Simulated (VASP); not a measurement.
Here is a VASP 6.6.1 calculation.

File INCAR:

```
  PREC = Accurate
  ENCUT = 520
  EDIFF = 1E-6
  ISMEAR = 0
  SIGMA = 0.1
  LREAL = False
  LASPH = True
  NELM = 60
  ALGO = Normal
  ISIF = 2
  LWAVE = False
  LCHARG = False
  GGA = PE
  NBANDS = 43
```

File KPOINTS:

```
Automatic mesh
0
Gamma
  6 6 4
```

The input POSCAR:

```
Si2W
1.0
    4.6168523500      0.0000000000      0.0000000000
   -2.3084261800      3.9983114200      0.0000000000
    0.0000000000      0.0000000000      6.6532220800
Si W
6 3
Direct
    0.8363740100      0.6727480300      0.5000000000
    0.1636259900      0.8363740100      0.8333333300
    0.6727480300      0.8363740100      0.1666666700
    0.1636259900      0.3272519700      0.5000000000
    0.8363740100      0.1636259900      0.8333333300
    0.3272519700      0.1636259900      0.1666666700
    0.0000000000      0.5000000000      0.1666666700
    0.5000000000      0.5000000000      0.8333333300
    0.5000000000      0.0000000000      0.5000000000
```

Potentials or basis: VASP PAW PBE potentials, release 64 (Si, W_sv).

The run is started by

```sh
$ cat potpaw_PBE.64/Si/POTCAR potpaw_PBE.64/W_sv/POTCAR > POTCAR
$ mpirun -np 1 vasp_std > vasp.out
```

(1) Predict the band gap on the k mesh.

(2) What does it give for the pressure?

Results:

(1) 0.01 eV (least direct gap 0.64 eV).

(2) -0.4 GPa.

Caveat: spin-orbit coupling is left out, which moves the levels of the heavy elements.

The PBE single point behind this (9 atoms in its input) took 62 s of wall time on one MPI rank of Intel Xeon 6975P-C (Granite Rapids). The host was shared, so the time is rough.
